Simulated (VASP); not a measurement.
# LuSc (Pm-3m) in VASP: further runs

The runs below take LuSc through single point, relaxation of cell and atoms, with PBE.

Program: VASP 6.6.1. These are calculated values, not measurements. Logs are shortened: lines on timing, memory, paths and dates and some standing lists are left out, and cuts for length are marked.

### Step 1. The cell of the first run

Symmetry: Pm-3m, No. 221, cubic system. The conventional cell has a = 3.789 Å, b = 3.789 Å, c = 3.789 Å, α = 90.00°, β = 90.00°, γ = 90.00°. Lu (site symmetry m-3m) has 8 Sc at 3.28 Å and 6 Lu at 3.79 Å within 4.3 Å. Within 4.3 Å of Sc (site symmetry m-3m) lie 8 Lu at 3.28 Å and 6 Sc at 3.79 Å.

The cell was generated, and may not be a known phase.

### Step 2. Single point, PBE

Contents of INCAR:

```
SYSTEM = LuSc
  PREC = Accurate
  ENCUT = 600
  EDIFF = 1E-6
  ISMEAR = 0
  SIGMA = 0.2
  LREAL = .False.
  LASPH = .True.
  NELM = 120
  ALGO = Normal
  ISIF = 2
  LWAVE = .False.
  LCHARG = .False.
  GGA = PE
  NBANDS = 25
  GGA_COMPAT = .False.
```

Contents of KPOINTS:

```
regular mesh
0
Gamma
  5 5 5
  0 0 0
```

Contents of POSCAR:

```
LuSc
1.0
    3.7889768214      0.0000000000      0.0000000000
    0.0000000000      3.7889768214      0.0000000000
    0.0000000000      0.0000000000      3.7889768214
Lu Sc
1 1
Direct
    0.5000000000      0.5000000000      0.5000000000
    0.0000000000      0.0000000000      0.0000000000
```

Potentials or basis: VASP PAW PBE potentials, release 64 (Lu, Sc_sv).

On the command line:

```sh
cat potpaw_PBE.64/Lu/POTCAR potpaw_PBE.64/Sc_sv/POTCAR > POTCAR
mpirun -np 1 vasp_std > vasp.out
```

OUTCAR:

```text
SYSTEM = LuSc
   PREC = Accurate
   ENCUT = 600
   EDIFF = 1E-6
   ISMEAR = 0
   LREAL = .False.
   LASPH = .True.
   NELM = 120
   ISIF = 2
   GGA = PE

 ion  position               nearest neighbor table
   1  0.500  0.500  0.500-   2 3.28   2 3.28   2 3.28   2 3.28   2 3.28   2 3.28   2 3.28   2 3.28

   2  0.000  0.000  0.000-   1 3.28   1 3.28   1 3.28   1 3.28   1 3.28   1 3.28   1 3.28   1 3.28

  LATTYP: Found a simple cubic cell.
 ALAT       =     3.7889768214

  Lattice vectors:

 A1 = (   3.7889768214,   0.0000000000,   0.0000000000)
 A2 = (   0.0000000000,   3.7889768214,   0.0000000000)
 A3 = (   0.0000000000,   0.0000000000,   3.7889768214)

Analysis of symmetry for initial positions (statically):
=====================================================================
 Subroutine PRICEL returns:
 Original cell was already a primitive cell.

 Routine SETGRP: Setting up the symmetry group for a
 simple cubic supercell.

 Subroutine GETGRP returns: Found 48 space group operations
 (whereof 48 operations were pure point group operations)
 out of a pool of 48 trial point group operations.

The static configuration has the point symmetry O_h .

Analysis of symmetry for dynamics (positions and initial velocities):
=====================================================================
 Subroutine PRICEL returns:
 Original cell was already a primitive cell.

 Routine SETGRP: Setting up the symmetry group for a
 simple cubic supercell.

 Subroutine GETGRP returns: Found 48 space group operations
 (whereof 48 operations were pure point group operations)
 out of a pool of 48 trial point group operations.

The dynamic configuration has the point symmetry O_h .

 Subroutine INISYM returns: Found 48 space group operations
 (whereof 48 operations are pure point group operations),
 and found     1 'primitive' translations

----------------------------------------------------------------------------------------

                                     Primitive cell

  volume of cell :      54.3959

  direct lattice vectors                    reciprocal lattice vectors
     3.788976821  0.000000000  0.000000000     0.263923494  0.000000000  0.000000000
     0.000000000  3.788976821  0.000000000     0.000000000  0.263923494  0.000000000
     0.000000000  0.000000000  3.788976821     0.000000000  0.000000000  0.263923494

  length of vectors
     3.788976821  3.788976821  3.788976821     0.263923494  0.263923494  0.263923494

  position of ions in fractional coordinates (direct lattice)
     0.500000000  0.500000000  0.500000000
     0.000000000  0.000000000  0.000000000

  ion indices of the primitive-cell ions
   primitive index   ion index
                 1           1
                 2           2

----------------------------------------------------------------------------------------

 KPOINTS: regular mesh

Automatic generation of k-mesh.
 Grid dimensions read from file:
 generate k-points for:    5    5    5

 Generating k-lattice:

  Cartesian coordinates                     Fractional coordinates (reciprocal lattice)
     0.052784699  0.000000000  0.000000000     0.200000000  0.000000000  0.000000000
     0.000000000  0.052784699  0.000000000     0.000000000  0.200000000  0.000000000
     0.000000000  0.000000000  0.052784699     0.000000000  0.000000000  0.200000000

  Length of vectors
     0.052784699  0.052784699  0.052784699

  Shift w.r.t. Gamma in fractional coordinates (k-lattice)
     0.000000000  0.000000000  0.000000000

 Subroutine IBZKPT returns following result:
 ===========================================

 Found     10 irreducible k-points:

 Following reciprocal coordinates:
            Coordinates               Weight
  0.000000  0.000000  0.000000      1.000000
  0.200000  0.000000  0.000000      6.000000
  0.400000  0.000000  0.000000      6.000000
  0.200000  0.200000  0.000000     12.000000
  0.400000  0.200000  0.000000     24.000000
  0.400000  0.400000  0.000000     12.000000
  0.200000  0.200000  0.200000      8.000000
  0.400000  0.200000  0.200000     24.000000
  0.400000  0.400000  0.200000     24.000000
  0.400000  0.400000  0.400000      8.000000
   k-points           NKPTS =     10   k-points in BZ     NKDIM =     10   number of bands    NBANDS=     25
   number of dos      NEDOS =    301   number of ions     NIONS =      2
   total plane-waves  NPLWV =  27000
   dimension x,y,z NGX =    30 NGY =   30 NGZ =   30
   dimension x,y,z NGXF=    60 NGYF=   60 NGZF=   60
   ions per type =               1   1
   NGX,Y,Z   is equivalent  to a cutoff of  13.16, 13.16, 13.16 a.u.
   NGXF,Y,Z  is equivalent  to a cutoff of  26.33, 26.33, 26.33 a.u.
 SYSTEM =  LuSc
   PREC   = accura    normal or accurate (medium, high low for compatibility)
   ISTART =      0    job   : 0-new  1-cont  2-samecut
   ICHARG =      2    charge: 1-file 2-atom 10-const
   ISPIN  =      1    spin polarized calculation?
   LNONCOLLINEAR =      F non collinear calculations
   LSORBIT =      F    spin-orbit coupling
   LASPH  =      T    aspherical Exc in radial PAW
   ENCUT  =  600.0 eV  44.10 Ry    6.64 a.u.   7.57  7.57  7.57*2*pi/ulx,y,z
   NELM   =    120;   NELMIN=  2; NELMDL= -5     # of ELM steps
   EDIFF  = 0.1E-05   stopping-criterion for ELM
   LREAL  =      F    real-space projection
   EDIFFG = 0.1E-04   stopping-criterion for IOM
   NSW    =      0    number of steps for IOM
   IBRION =     -1    ionic relax: 0-MD 1-quasi-New 2-CG
   NFREE  =      0    steps in history (QN), initial steepest desc. (CG)
   ISIF   =      2    stress and relaxation
   ISYM   =      2    0-nonsym 1-usesym 2-fastsym
   POTIM  = 0.5000    time-step for ionic-motion
   TEBEG  =    0.0;   TEEND  =   0.0 temperature during run
   PSTRESS=    0.0 pullay stress
   NELECT =      36.0000    total number of electrons
   NUPDOWN=      -1.0000    fix difference up-down
   EMIN   =  10.00;   EMAX   =-10.00  energy-range for DOS
   EFERMI =   0.00;   METHOD = LEGACY
   ISMEAR =     0;   SIGMA  =   0.20  broadening in eV -4-tet -1-fermi 0-gaus
   EFERMI_NEDOS =   21; number of points for ismear=-14 and -15
   IALGO  =     38    algorithm
   IMIX   =      4    mixing-type and parameters
     AMIX     =   0.40;   BMIX     =  1.00
     AMIX_MAG =   1.60;   BMIX_MAG =  1.00
  volume/ion in A,a.u.               =      27.20       183.54
  Fermi-wavevector in a.u.,A,eV,Ry     =   1.426660  2.695996 27.692724  2.035358
  Thomas-Fermi vector in A             =   2.546913
   LORBIT       =      0    0 simple, 1 ext, 2 COOP (PROOUT), +10 PAW based schemes
   GGA     = PE    functional components
   LHFCALC =     F    Hartree Fock is set to
   AEXX    =    0.0000 exact exchange contribution
   IVDW    =     0    specifies the selected vdW correction
   LEPSILON=     F    determine dielectric tensor
   LRPA    =     F    only Hartree local field effects (RPA)
 non-spin polarized calculation
 Gauss-broadening in eV      SIGMA  =   0.20
  energy-cutoff  :      600.00
  volume of cell :       54.40
 maximum number of plane-waves:      1839
 NGX is ok and might be reduce to    30

 number of electron      36.0000019 magnetization

 Free energy of the ion-electron system (eV)
  ---------------------------------------------------
  ext. energy  EPLUGINS =         0.00000000
  ---------------------------------------------------
  free energy    TOTEN  =       -10.57408038 eV

  energy without entropy =      -10.47712738  energy(sigma->0) =      -10.52560388

 E-fermi :   2.9520     XC(G=0): -10.2568

 val. band max:        2.9479119885   @ k =   0.4000   0.4000   0.2000
 cond. band min:       3.0321089580   @ k =   0.4000   0.4000   0.2000
 fundamental gap:      0.0841969695
 Fermi energy:         2.9520018725

 k-point     1 :       0.0000    0.0000    0.0000
  band No.  band energies     occupation
      1     -53.2842      2.00000
      2     -46.7636      2.00000
      3     -25.3838      2.00000
      4     -25.3838      2.00000
      5     -25.3838      2.00000
      6     -23.8819      2.00000
[... 17 lines left out ...]
     24       8.2805      0.00000
     25       8.2848      0.00000

 k-point     2 :       0.2000    0.0000    0.0000
  band No.  band energies     occupation
      1     -53.2833      2.00000
      2     -46.7627      2.00000
      3     -25.3962      2.00000
      4     -25.3780      2.00000
      5     -25.3780      2.00000
      6     -23.9246      2.00000
[... 17 lines left out ...]
     24       6.5617      0.00000
     25       6.5617      0.00000

 k-point     3 :       0.4000    0.0000    0.0000
  band No.  band energies     occupation
      1     -53.2817      2.00000
      2     -46.7613      2.00000
      3     -25.4158      2.00000
      4     -25.3685      2.00000
      5     -25.3685      2.00000
      6     -23.9930      2.00000
[... 17 lines left out ...]
     24       5.3864      0.00000
     25       5.9436      0.00000

 k-point     4 :       0.2000    0.2000    0.0000
  band No.  band energies     occupation
      1     -53.2823      2.00000
      2     -46.7618      2.00000
      3     -25.4030      2.00000
      4     -25.3867      2.00000
      5     -25.3736      2.00000
      6     -23.9323      2.00000
[... 17 lines left out ...]
     24       6.1459      0.00000
     25       6.2737      0.00000

 k-point     5 :       0.4000    0.2000    0.0000
  band No.  band energies     occupation
      1     -53.2808      2.00000
      2     -46.7603      2.00000
      3     -25.4227      2.00000
      4     -25.3923      2.00000
      5     -25.3665      2.00000
      6     -23.9797      2.00000
[... 17 lines left out ...]
     24       6.1399      0.00000
     25       6.5811      0.00000

 k-point     6 :       0.4000    0.4000    0.0000
  band No.  band energies     occupation
      1     -53.2793      2.00000
      2     -46.7588      2.00000
      3     -25.4353      2.00000
      4     -25.4291      2.00000
      5     -25.3633      2.00000
      6     -23.9612      2.00000
[... 17 lines left out ...]
     24       6.4410      0.00000
     25       7.7949      0.00000

 k-point     7 :       0.2000    0.2000    0.2000
  band No.  band energies     occupation
      1     -53.2814      2.00000
      2     -46.7609      2.00000
      3     -25.3957      2.00000
      4     -25.3957      2.00000
      5     -25.3859      2.00000
      6     -23.9286      2.00000
[... 17 lines left out ...]
     24       6.1817      0.00000
     25       6.7753      0.00000

 k-point     8 :       0.4000    0.2000    0.2000
  band No.  band energies     occupation
      1     -53.2799      2.00000
      2     -46.7594      2.00000
      3     -25.4227      2.00000
      4     -25.3933      2.00000
      5     -25.3837      2.00000
      6     -23.9725      2.00000
[... 17 lines left out ...]
     24       5.9996      0.00000
     25       7.1358      0.00000

 k-point     9 :       0.4000    0.4000    0.2000
  band No.  band energies     occupation
      1     -53.2784      2.00000
      2     -46.7578      2.00000
      3     -25.4251      2.00000
      4     -25.4230      2.00000
      5     -25.3809      2.00000
      6     -23.9641      2.00000
[... 17 lines left out ...]
     24       6.8262      0.00000
     25       7.9199      0.00000

 k-point    10 :       0.4000    0.4000    0.4000
  band No.  band energies     occupation
      1     -53.2770      2.00000
      2     -46.7562      2.00000
      3     -25.4139      2.00000
      4     -25.4084      2.00000
      5     -25.4084      2.00000
      6     -23.9720      2.00000
[... 17 lines left out ...]
     24       7.9300      0.00000
     25       7.9320      0.00000

------------------------ aborting loop because EDIFF is reached ----------------------------------------

  FORCE on cell =-STRESS in cart. coord.  units (eV):
  Direction    XX          YY          ZZ          XY          YZ          ZX
  --------------------------------------------------------------------------------------
  -------------------------------------------------------------------------------------
  Total       -0.0541992     -0.0541992     -0.0541992     -0.0000000     -0.0000000      0.0000000
  in kB       -1.5963847     -1.5963847     -1.5963847     -0.0000000     -0.0000000      0.0000000
  external PRESSURE =      -1.5963847 kB  Pullay stress =       0.0000000 kB

 VOLUME and BASIS-vectors are now :
 -----------------------------------------------------------------------------
  energy-cutoff  :      600.00
  volume of cell :       54.40
      direct lattice vectors                 reciprocal lattice vectors
     3.788976821  0.000000000  0.000000000     0.263923494  0.000000000  0.000000000
     0.000000000  3.788976821  0.000000000     0.000000000  0.263923494  0.000000000
     0.000000000  0.000000000  3.788976821     0.000000000  0.000000000  0.263923494

 POSITION                                       TOTAL-FORCE (eV/Angst)
 -----------------------------------------------------------------------------------
      1.89449      1.89449      1.89449         0.000000      0.000000      0.000000
      0.00000      0.00000      0.00000         0.000000      0.000000      0.000000
 -----------------------------------------------------------------------------------
    total drift:                                0.000000      0.000000      0.000000

  FREE ENERGIE OF THE ION-ELECTRON SYSTEM (eV)
  ---------------------------------------------------
  free  energy   TOTEN  =       -10.5740803836 eV

  energy  without entropy=      -10.4771273799  energy(sigma->0) =      -10.52560388
```

Wall time 25 s (1 thread of Intel Xeon (Emerald Rapids), shared host); peak memory 0.18 GiB.

Results:

```
Free energy            : -10.5741 eV
Pressure               : -0.2 GPa
Band gap on the k mesh : zero (bands 18 and 19 overlap by 0.52 eV)
```

Levels at points of the mesh, in eV from the Fermi level:
```tsv
k point	band 15	band 16	band 17	band 18	band 19	band 20	band 21	band 22
(0.00, 0.00, 0.00)	-4.96	-4.96	-1.34	-1.34	1.58	1.58	1.58	3.39
```

Caveat: spin-orbit coupling is left out, which moves the levels of the heavy elements.

### Step 3. Relaxation of cell and atoms, PBE

This run uses another cell than the first one, of 23.59 Å³/atom.

Contents of INCAR:

```
  ALGO = Normal
  EDIFF = 1E-7
  EDIFFG = -0.08
  ENCUT = 600
  GGA = PE
  GGA_COMPAT = False
  IBRION = 2
  ISIF = 3
  ISMEAR = 0
  LASPH = True
  LCHARG = False
  LREAL = False
  LWAVE = False
  NELM = 120
  NELMIN = 4
  NSW = 36
  PREC = Accurate
  SIGMA = 0.2
```

Contents of KPOINTS:

```
k-points
0
Gamma
  5 5 5
```

Contents of POSCAR:

```
LuSc
1.0
    3.6134125600      0.0000000000      0.0000000000
    0.0000000000      3.6134125600      0.0000000000
    0.0000000000      0.0000000000      3.6134125600
Lu Sc
1 1
Direct
    0.0000000000      0.0000000000      0.0000000000
    0.5000000000      0.5000000000      0.5000000000
```

Potentials or basis: VASP PAW PBE potentials, release 64 (Lu, Sc_sv).

On the command line:

```sh
cat potpaw_PBE.64/Lu/POTCAR potpaw_PBE.64/Sc_sv/POTCAR > POTCAR
mpirun -np 1 vasp_std > vasp.out
```

It took 66 s on 1 thread of Intel Xeon 8481C, shared host; peak memory 0.18 GiB.

It converged, with:

| Quantity | Value |
| --- | --- |
| Free energy | -10.5730 eV |
| Relaxed volume | 27.03 Å³/atom |
| Relaxed cell | a = 3.781 Å, b = 3.781 Å, c = 3.781 Å, α = 90.00°, β = 90.00°, γ = 90.00° |
| Space group after relaxing (to 0.1 Å) | Pm-3m (No. 221) |
| Energy gained by relaxing | 75.4 meV/atom |
| Ionic steps | 3 |
| Pressure after relaxing | 0.0 GPa |
| Band gap on the k mesh | zero (bands 18 and 19 overlap by 0.53 eV) |

Step by step:
```
step  energy change (eV)  largest force (eV/Å)  pressure (GPa)  volume (Å³)
   1              0.0000                0.0000            7.71        47.18
   2             -0.1469                0.0000           -0.99        55.37
   3             -0.1509                0.0000            0.04        54.06
```

Final structure:
```cif
data_structure
_symmetry_space_group_name_H-M 'P 1'
_symmetry_Int_Tables_number 1
_cell_length_a 3.7813
_cell_length_b 3.7813
_cell_length_c 3.7813
_cell_angle_alpha 90.000
_cell_angle_beta 90.000
_cell_angle_gamma 90.000
_cell_volume 54.06
loop_
_atom_site_label
_atom_site_type_symbol
_atom_site_fract_x
_atom_site_fract_y
_atom_site_fract_z
_atom_site_occupancy
Lu1 Lu 0.00000 0.00000 0.00000 1
Sc1 Sc 0.50000 0.50000 0.50000 1
```

Levels at points of the mesh, in eV from the Fermi level:
| k point | band 15 | band 16 | band 17 | band 18 | band 19 | band 20 | band 21 | band 22 |
| --- | --- | --- | --- | --- | --- | --- | --- | --- |
| (0.00, 0.00, 0.00) | -4.95 | -4.95 | -1.36 | -1.36 | 1.59 | 1.59 | 1.59 | 3.41 |

Caveat: spin-orbit coupling is left out, which moves the levels of the heavy elements.

The gap in the log of VASP goes by the Fermi energy; the results here count the filled bands.